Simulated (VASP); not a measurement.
# Si (P6_3/mmc) in VASP: single point with LDA

Aim: the single point of Si with LDA.

Program: VASP 6.6.1. These are calculated values, not measurements. Logs are shortened: lines on timing, memory, paths and dates and some standing lists are left out, and cuts for length are marked.

## 1. The cell of the first run

It takes space group P6_3/mmc (No. 194, hexagonal). Conventional cell: a = 3.831 Å, b = 3.831 Å, c = 6.333 Å, α = 90.00°, β = 90.00°, γ = 120.00°. Within 3.1 Å of Si (site symmetry 3m) lie 4 Si at 2.35 to 2.37 Å.

This isn't the form of Si at room conditions, which is diamond.

## 2. Single point, LDA

Contents of INCAR:

```
PREC = Accurate ; ENCUT = 500
EDIFF = 1E-6 ; ISMEAR = -1
SIGMA = 0.1 ; LREAL = F
LASPH = T ; NELM = 120
ALGO = Normal ; ISIF = 2
LWAVE = F ; LCHARG = F
GGA = CA ; NBANDS = 16
GGA_COMPAT = F
```

Contents of KPOINTS:

```
Automatic mesh
0
Gamma
  7 7 4
```

Contents of POSCAR:

```
Si
1.0
    3.8313170000      0.0000000000      0.0000000000
   -1.9156585000      3.3180178520      0.0000000000
    0.0000000000      0.0000000000      6.3326220000
Si
4
Direct
    0.3333333333      0.6666666667      0.0630090000
    0.6666666667      0.3333333333      0.5630100000
    0.3333333333      0.6666666667      0.4369910000
    0.6666666667      0.3333333333      0.9369900000
```

Potentials or basis: VASP PAW LDA potentials, release 64 (Si).

Started as:

```bash
> cat potpaw_LDA.64/Si/POTCAR > POTCAR
> mpirun -np 1 vasp_std > vasp.out
```

OUTCAR:

```text
PREC = Accurate
   ENCUT = 500
   EDIFF = 1E-6
   ISMEAR = -1
   LREAL = F
   LASPH = T
   NELM = 120
   ISIF = 2
   GGA = CA

 ion  position               nearest neighbor table
   1  0.333  0.667  0.063-   4 2.35   4 2.35   4 2.35   3 2.37
   2  0.667  0.333  0.563-   3 2.35   3 2.35   3 2.35   4 2.37
   3  0.333  0.667  0.437-   2 2.35   2 2.35   2 2.35   1 2.37
   4  0.667  0.333  0.937-   1 2.35   1 2.35   1 2.35   2 2.37

  LATTYP: Found a hexagonal cell.
 ALAT       =     3.8313170000
 C/A-ratio  =     1.6528577510

  Lattice vectors:

 A1 = (   3.8313170000,   0.0000000000,   0.0000000000)
 A2 = (  -1.9156585000,   3.3180178520,   0.0000000000)
 A3 = (   0.0000000000,   0.0000000000,   6.3326220000)

Analysis of symmetry for initial positions (statically):
=====================================================================
 Subroutine PRICEL returns:
 Original cell was already a primitive cell.

 Routine SETGRP: Setting up the symmetry group for a
 hexagonal supercell.

 Subroutine GETGRP returns: Found 24 space group operations
 (whereof 12 operations were pure point group operations)
 out of a pool of 24 trial point group operations.

The static configuration has the point symmetry D_3d.
 The point group associated with its full space group is D_6h.

Analysis of symmetry for dynamics (positions and initial velocities):
=====================================================================
 Subroutine PRICEL returns:
 Original cell was already a primitive cell.

 Routine SETGRP: Setting up the symmetry group for a
 hexagonal supercell.

 Subroutine GETGRP returns: Found 24 space group operations
 (whereof 12 operations were pure point group operations)
 out of a pool of 24 trial point group operations.

The dynamic configuration has the point symmetry D_3d.
 The point group associated with its full space group is D_6h.

 Subroutine INISYM returns: Found 24 space group operations
 (whereof 12 operations are pure point group operations),
 and found     1 'primitive' translations

----------------------------------------------------------------------------------------

                                     Primitive cell

  volume of cell :      80.5027

  direct lattice vectors                    reciprocal lattice vectors
     3.831317000  0.000000000  0.000000000     0.261006855  0.150692378  0.000000000
    -1.915658500  3.318017852  0.000000000     0.000000000  0.301384756  0.000000000
     0.000000000  0.000000000  6.332622000     0.000000000  0.000000000  0.157912473

  length of vectors
     3.831317000  3.831317000  6.332622000     0.301384756  0.301384756  0.157912473

  position of ions in fractional coordinates (direct lattice)
     0.333333333  0.666666667  0.063009000
     0.666666667  0.333333333  0.563010000
     0.333333333  0.666666667  0.436991000
     0.666666667  0.333333333  0.936990000

  ion indices of the primitive-cell ions
   primitive index   ion index
                 1           1
                 2           2
                 3           3
                 4           4

----------------------------------------------------------------------------------------

 KPOINTS: Automatic mesh

Automatic generation of k-mesh.
 Grid dimensions read from file:
 generate k-points for:    7    7    4

 Generating k-lattice:

  Cartesian coordinates                     Fractional coordinates (reciprocal lattice)
     0.037286694  0.021527483  0.000000000     0.142857143 -0.000000000  0.000000000
     0.000000000  0.043054965  0.000000000     0.000000000  0.142857143  0.000000000
     0.000000000  0.000000000  0.039478118     0.000000000  0.000000000  0.250000000

  Length of vectors
     0.043054965  0.043054965  0.039478118

  Shift w.r.t. Gamma in fractional coordinates (k-lattice)
     0.000000000  0.000000000  0.000000000

 Subroutine IBZKPT returns following result:
 ===========================================

 Found     24 irreducible k-points:

 Following reciprocal coordinates:
            Coordinates               Weight
  0.000000  0.000000  0.000000      1.000000
  0.142857 -0.000000  0.000000      6.000000
  0.285714 -0.000000  0.000000      6.000000
  0.428571 -0.000000  0.000000      6.000000
  0.142857  0.142857  0.000000      6.000000
  0.285714  0.142857  0.000000     12.000000
[... 16 lines left out ...]
  0.428571  0.142857  0.500000      6.000000
  0.285714  0.285714  0.500000      6.000000
   k-points           NKPTS =     24   k-points in BZ     NKDIM =     24   number of bands    NBANDS=     16
   number of dos      NEDOS =    301   number of ions     NIONS =      4
   total plane-waves  NPLWV =  37632
   dimension x,y,z NGX =    28 NGY =   28 NGZ =   48
   dimension x,y,z NGXF=    56 NGYF=   56 NGZF=   96
   ions per type =               4
   NGX,Y,Z   is equivalent  to a cutoff of  12.15, 12.15, 12.60 a.u.
   NGXF,Y,Z  is equivalent  to a cutoff of  24.30, 24.30, 25.20 a.u.
 SYSTEM =  unknown system
   PREC   = accura    normal or accurate (medium, high low for compatibility)
   ISTART =      0    job   : 0-new  1-cont  2-samecut
   ICHARG =      2    charge: 1-file 2-atom 10-const
   ISPIN  =      1    spin polarized calculation?
   LNONCOLLINEAR =      F non collinear calculations
   LSORBIT =      F    spin-orbit coupling
   LASPH  =      T    aspherical Exc in radial PAW
   ENCUT  =  500.0 eV  36.75 Ry    6.06 a.u.   6.99  6.99 11.55*2*pi/ulx,y,z
   NELM   =    120;   NELMIN=  2; NELMDL= -5     # of ELM steps
   EDIFF  = 0.1E-05   stopping-criterion for ELM
   LREAL  =      F    real-space projection
   EDIFFG = 0.1E-04   stopping-criterion for IOM
   NSW    =      0    number of steps for IOM
   IBRION =     -1    ionic relax: 0-MD 1-quasi-New 2-CG
   NFREE  =      0    steps in history (QN), initial steepest desc. (CG)
   ISIF   =      2    stress and relaxation
   ISYM   =      2    0-nonsym 1-usesym 2-fastsym
   POTIM  = 0.5000    time-step for ionic-motion
   TEBEG  =    0.0;   TEEND  =   0.0 temperature during run
   PSTRESS=    0.0 pullay stress
   NELECT =      16.0000    total number of electrons
   NUPDOWN=      -1.0000    fix difference up-down
   EMIN   =  10.00;   EMAX   =-10.00  energy-range for DOS
   EFERMI =   0.00;   METHOD = LEGACY
   ISMEAR =    -1;   SIGMA  =   0.10  broadening in eV -4-tet -1-fermi 0-gaus
   EFERMI_NEDOS =   21; number of points for ismear=-14 and -15
   IALGO  =     38    algorithm
   IMIX   =      4    mixing-type and parameters
     AMIX     =   0.40;   BMIX     =  1.00
     AMIX_MAG =   1.60;   BMIX_MAG =  1.00
  volume/ion in A,a.u.               =      20.13       135.81
  Fermi-wavevector in a.u.,A,eV,Ry     =   0.955384  1.805414 12.418839  0.912759
  Thomas-Fermi vector in A             =   2.084217
   LORBIT       =      0    0 simple, 1 ext, 2 COOP (PROOUT), +10 PAW based schemes
   GGA     = CA    functional components
   LHFCALC =     F    Hartree Fock is set to
   AEXX    =    0.0000 exact exchange contribution
   IVDW    =     0    specifies the selected vdW correction
   LEPSILON=     F    determine dielectric tensor
   LRPA    =     F    only Hartree local field effects (RPA)
 non-spin polarized calculation
  energy-cutoff  :      500.00
  volume of cell :       80.50
 maximum number of plane-waves:      2059
 NGX is ok and might be reduce to    28

 number of electron      15.9999999 magnetization

 Free energy of the ion-electron system (eV)
  ---------------------------------------------------
  ext. energy  EPLUGINS =         0.00000000
  ---------------------------------------------------
  free energy    TOTEN  =       -23.78033205 eV

  energy without entropy =      -23.77574348  energy(sigma->0) =      -23.77803777

 E-fermi :   6.0758     XC(G=0):  -9.5819

 val. band max:        5.9696201507   @ k =   0.0000   0.0000   0.0000
 cond. band min:       6.3456016199   @ k =   0.4286  -0.0000   0.0000
 fundamental gap:      0.3759814692
 Fermi energy:         6.0758123876

 k-point     1 :       0.0000    0.0000    0.0000
  band No.  band energies     occupation
      1      -6.2194      2.00000
      2      -3.9301      2.00000
      3      -1.2662      2.00000
      4       4.4556      2.00000
      5       4.4556      2.00000
      6       5.6182      1.97961
[... 8 lines left out ...]
     15      10.1045      0.00000
     16      11.8785      0.00000

 k-point     2 :       0.1429   -0.0000    0.0000
  band No.  band energies     occupation
      1      -5.9826      2.00000
      2      -3.6887      2.00000
      3      -1.1482      2.00000
      4       2.9034      2.00000
      5       4.0233      2.00000
      6       4.4792      2.00000
[... 8 lines left out ...]
     15      10.9560      0.00000
     16      11.1474      0.00000

 k-point     3 :       0.2857   -0.0000    0.0000
  band No.  band energies     occupation
      1      -5.2943      2.00000
      2      -2.9830      2.00000
      3      -1.1457      2.00000
      4       1.2303      2.00000
      5       2.2560      2.00000
      6       3.3596      2.00000
[... 8 lines left out ...]
     15      12.3640      0.00000
     16      12.5897      0.00000

 k-point     4 :       0.4286   -0.0000    0.0000
  band No.  band energies     occupation
      1      -4.3084      2.00000
      2      -2.1459      2.00000
      3      -1.9520      2.00000
      4       0.3969      2.00000
      5       1.1679      2.00000
      6       2.9678      2.00000
[... 8 lines left out ...]
     15      12.3045      0.00000
     16      13.8530      0.00000
[... 324 lines left out ...]
 k-point    22 :       0.2857    0.1429    0.5000
  band No.  band energies     occupation
      1      -3.8901      2.00000
      2      -3.8900      2.00000
      3      -0.2871      2.00000
      4      -0.2870      2.00000
      5       2.7412      2.00000
      6       2.7413      2.00000
[... 8 lines left out ...]
     15      11.9879      0.00000
     16      11.9880      0.00000

 k-point    23 :       0.4286    0.1429    0.5000
  band No.  band energies     occupation
      1      -3.1813      2.00000
      2      -3.1812      2.00000
      3      -1.2884      2.00000
      4      -1.2883      2.00000
      5       2.4511      2.00000
      6       2.4512      2.00000
[... 8 lines left out ...]
     15      14.1426      0.00000
     16      14.1427      0.00000

 k-point    24 :       0.2857    0.2857    0.5000
  band No.  band energies     occupation
      1      -3.0431      2.00000
      2      -3.0429      2.00000
      3      -1.1925      2.00000
      4      -1.1924      2.00000
      5       1.6768      2.00000
      6       1.6769      2.00000
[... 8 lines left out ...]
     15      11.7092      0.00000
     16      11.7093      0.00000

------------------------ aborting loop because EDIFF is reached ----------------------------------------

  FORCE on cell =-STRESS in cart. coord.  units (eV):
  Direction    XX          YY          ZZ          XY          YZ          ZX
  --------------------------------------------------------------------------------------
  -------------------------------------------------------------------------------------
  Total       -0.9933395     -0.9933395     -1.0350546      0.0000000     -0.0000000     -0.0000000
  in kB      -19.7696015    -19.7696015    -20.5998218      0.0000000     -0.0000000     -0.0000000
  external PRESSURE =     -20.0463416 kB  Pullay stress =       0.0000000 kB

 VOLUME and BASIS-vectors are now :
 -----------------------------------------------------------------------------
  energy-cutoff  :      500.00
  volume of cell :       80.50
      direct lattice vectors                 reciprocal lattice vectors
     3.831317000  0.000000000  0.000000000     0.261006855  0.150692378  0.000000000
    -1.915658500  3.318017852  0.000000000     0.000000000  0.301384756  0.000000000
     0.000000000  0.000000000  6.332622000     0.000000000  0.000000000  0.157912473

 POSITION                                       TOTAL-FORCE (eV/Angst)
 -----------------------------------------------------------------------------------
     -0.00000      2.21201      0.39901         0.000000      0.000000     -0.012533
      1.91566      1.10601      3.56533        -0.000000      0.000000     -0.012533
     -0.00000      2.21201      2.76730         0.000000     -0.000000      0.012533
      1.91566      1.10601      5.93360        -0.000000      0.000000      0.012533
 -----------------------------------------------------------------------------------
    total drift:                               -0.000000      0.000000     -0.000368

  FREE ENERGIE OF THE ION-ELECTRON SYSTEM (eV)
  ---------------------------------------------------
  free  energy   TOTEN  =       -23.7803320513 eV

  energy  without entropy=      -23.7757434819  energy(sigma->0) =      -23.77803777
```

Wall time 43 s (1 thread of Intel Xeon 8481C, shared host); peak memory 0.16 GiB.

Results:

| Quantity | Value |
| --- | --- |
| Free energy | -23.7803 eV |
| Pressure | -2.0 GPa |
| Largest force | 0.013 eV/Å |
| Band gap on the k mesh | 0.38 eV (least direct gap 0.93 eV) |

Forces in eV/Å, atoms in the order of the input:
```
Si   0.000  0.000 -0.013
Si   0.000  0.000 -0.013
Si   0.000  0.000  0.013
Si   0.000  0.000  0.013
```

Levels at points of the mesh, in eV from the valence-band top:
| k point | band 4 | band 5 | band 6 | band 7 | band 8 | band 9 | band 10 | band 11 | band 12 | band 13 |
| --- | --- | --- | --- | --- | --- | --- | --- | --- | --- | --- |
| (0.00, 0.00, 0.00) | -1.51 | -1.51 | -0.35 | 0.00 | 0.00 | 0.93 | 1.96 | 1.96 | 2.28 | 3.37 |
| (0.00, 0.00, 0.50) | -4.25 | -0.92 | -0.92 | -0.92 | -0.92 | 1.71 | 1.71 | 2.94 | 2.94 | 2.94 |
